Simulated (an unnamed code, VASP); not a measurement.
One calculation of Ca, two programs

```
Ca
1.0
     0.00000    2.68243    2.57066
     2.68243    0.00000    2.57066
     2.68243    2.68243    0.00000
Ca
1
Direct
  0.00000 0.00000 0.00000
```

Change from the starting cell: strain -0.040 along x and y, -0.080 along z, atoms carried along.

Alike in both runs: task single point; functional PBE; k mesh 14 × 14 × 14; occupations gaussian, width 0.15 eV; no spin polarisation.

|  | VASP | unnamed code |
| --- | --- | --- |
| version | VASP 6.6.1 | unnamed code |
| potentials or method | VASP PAW PBE potentials, release 64 (Ca_sv) | scalar-relativistic, plane waves, PAW |
| plane-wave cutoff (eV) | 520 | 420 |
| valence electrons in the cell | 10 | 10 |

```csv
,VASP,unnamed code,unnamed code less VASP
gap on the k mesh at the Fermi level (eV),none,none,-
pressure (GPa),2.8,2.8,-0.01
"traceless stress, the component that is largest in VASP (GPa)",0.18,0.18,0.000
```

A gap of «none» marks a metal or a gap that the smearing closes.

Cost of the runs:

- unnamed code: 4.4 s of wall time on 1 thread of an Arm Neoverse V1, started by `dft run input.yaml --threads 1 --pin off --max-ram 2560MiB --backend cpu --events-out ev --progress --plain --runs-dir out`.

Each time is that of a single run on a host shared with other jobs, which can slow it. A time includes anything else that the run computed. The unnamed code was a development build.
